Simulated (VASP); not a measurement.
Here is a VASP 6.6.1 calculation.

File INCAR:

```
PREC = Accurate
ENCUT = 600
EDIFF = 1E-6
ISMEAR = -1
SIGMA = 0.05
LREAL = False
LASPH = True
NELM = 200
ALGO = Normal
ISIF = 2
LWAVE = False
LCHARG = False
LMAXMIX = 4
LDAU = True
LDAUTYPE = 2
LDAUL = -1 2 -1
LDAUU = 0 3 0
LDAUJ = 0 0 0
LDAUPRINT = 1
GGA = CA
NBANDS = 51
GGA_COMPAT = False
KPAR = 4
```

Contents of KPOINTS:

```
Automatic mesh
0
Gamma
  6 6 6
```

Contents of POSCAR:

```
BaTiO3
1.0
    2.8276681600     -4.8976649200      0.0000000000
    5.6553363200      0.0000000000      0.0000000000
    2.8276681600     -1.6325549700      4.6354632200
Ba Ti O
2 2 6
Direct
    0.9177924700      0.9677509100      0.9738373600
    0.5774295100      0.6545572300      0.3489314600
    0.8554444300      0.7046525900      0.7824091600
    0.2254501000      0.1942032400      0.3459340700
    0.1078378300      0.4659246800      0.9425172400
    0.5268240400      0.0623520400      0.3607577300
    0.6266454800      0.3989537400      0.0195656800
    0.8613690900      0.0487807000      0.5609802200
    0.5045799500      0.9888950700      0.0529161400
    0.8179271000      0.5352298000      0.5482509300
```

Potentials or basis: VASP PAW LDA potentials, release 64 (Ba_sv, Ti_sv, O).

The run is started by

```sh
$ cat potpaw_LDA.64/Ba_sv/POTCAR potpaw_LDA.64/Ti_sv/POTCAR potpaw_LDA.64/O/POTCAR > POTCAR
$ mpirun -np 4 vasp_std > vasp.out
```

What does it give for the pressure?

69.4 GPa.

Predict the largest force.

25.377 eV/Å.

Estimate the band gap on the k mesh.

0.57 eV (least direct gap 0.64 eV).

Forces in eV/Å, atoms in the order of the input:
```
Ba   10.923 -11.204  -1.613
Ba  -21.816   4.367  12.205
Ti  -10.419   5.617  -1.797
Ti    2.295  12.611  -5.297
O    -0.492  -3.264   1.380
O     5.240  -8.460   8.079
O     4.755   2.489  -0.117
O     1.532  -1.085  -5.076
O     2.819  12.837 -11.716
O     5.162 -13.908   3.951
```

Caveat: atoms lie so close that the PAW spheres overlap strongly, which falsifies energies and pressures; the stress differs along the axes, from 64 to 76 GPa; spin-orbit coupling is left out, which moves the levels of the heavy elements; forces of over 1 eV/Å act on the atoms, so gaps and moduli don't describe the material at rest. A k mesh can miss the band edges.

Timing: the LDA+U single point behind this (10 atoms in its input) took 5.7 min of wall time on 4 MPI ranks of Intel Xeon 6975P-C (Granite Rapids). The host was shared with other jobs, which can slow a run.
